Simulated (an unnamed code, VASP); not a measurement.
Mo in VASP and in the unnamed code

Contents of INCAR:

```
PREC = Accurate
ENCUT = 520
EDIFF = 1E-6
ISMEAR = 1
SIGMA = 0.3
LREAL = False
LASPH = True
NELM = 100
ALGO = Normal
ISIF = 2
LWAVE = False
LCHARG = False
GGA = CA
NBANDS = 13
```

File KPOINTS:

```
Automatic mesh
0
Gamma
  14 14 14
```

Contents of POSCAR:

```
Mo
1.0
   -1.5565618036      1.5565618036      1.5565618036
    1.5565618036     -1.5565618036      1.5565618036
    1.5565618036      1.5565618036     -1.5565618036
Mo
1
Direct
    0.0000000000      0.0000000000      0.0000000000
```

Input for the unnamed code:

```yaml
crystal:
  lattice:
    - [-1.5565618036, 1.5565618036, 1.5565618036]
    - [1.5565618036, -1.5565618036, 1.5565618036]
    - [1.5565618036, 1.5565618036, -1.5565618036]
  atoms:
    - { symbol: Mo, position: [0.0, 0.0, 0.0] }
hamiltonian:
  xc: lda
  pseudopotentials:
    kind: paw
    paw:
      Mo: "pseudopotentials/Mo.paw"
basis:
  ecutwfc: 420
  fft_grid_basis: typed
kpoints:
  mp_grid: { grid: [14, 14, 14], shift: [0, 0, 0] }
magnetization:
  spin_polarized: false
scf:
  occupations: { method: cold, width: 0.3 }
  lower_state_search: "off"
output:
  stress: true
```

Alike in both runs: task single point; functional LDA; k mesh 14 × 14 × 14; no spin polarisation.

|  | VASP | unnamed code |
| --- | --- | --- |
| version | VASP 6.6.1 | unnamed code |
| potentials or method | VASP PAW LDA potentials, release 64 (Mo_sv), cutoff 520 eV | plane waves (420 eV) with PAW, scalar-relativistic |
| occupations | methfessel-paxton of order 1, width 0.3 eV | cold, width 0.3 eV |
| valence electrons in the cell | 14 | 14 |

The unnamed code gave:

```
pressure (GPa) : 0.1
```

**Question.** What did VASP give for the same quantities?

**Answer.** Pressure (GPa): 1.3.

LDA's correlation is that of Perdew and Zunger in VASP and of Perdew and Wang (1992) in the unnamed code.

Time and hardware:

|  | VASP | unnamed code |
| --- | --- | --- |
| wall time | not given | 0.73 s |
| run on | 1 core | 2 threads |
| processor | Intel Xeon Platinum 8259CL (Skylake/Cascade Lake) | Arm Neoverse V1 |
| launch command | `mpirun -np 1 vasp_std > vasp.out` | `dft run input.yaml --threads 2 --pin off --max-ram 5120MiB --backend cpu --events-out ev --progress --plain --runs-dir out` |

Each time is that of a single run on a shared host, so it is rough. A time includes anything else that the run computed. The unnamed code was a development build. These times show the scale of the cost.
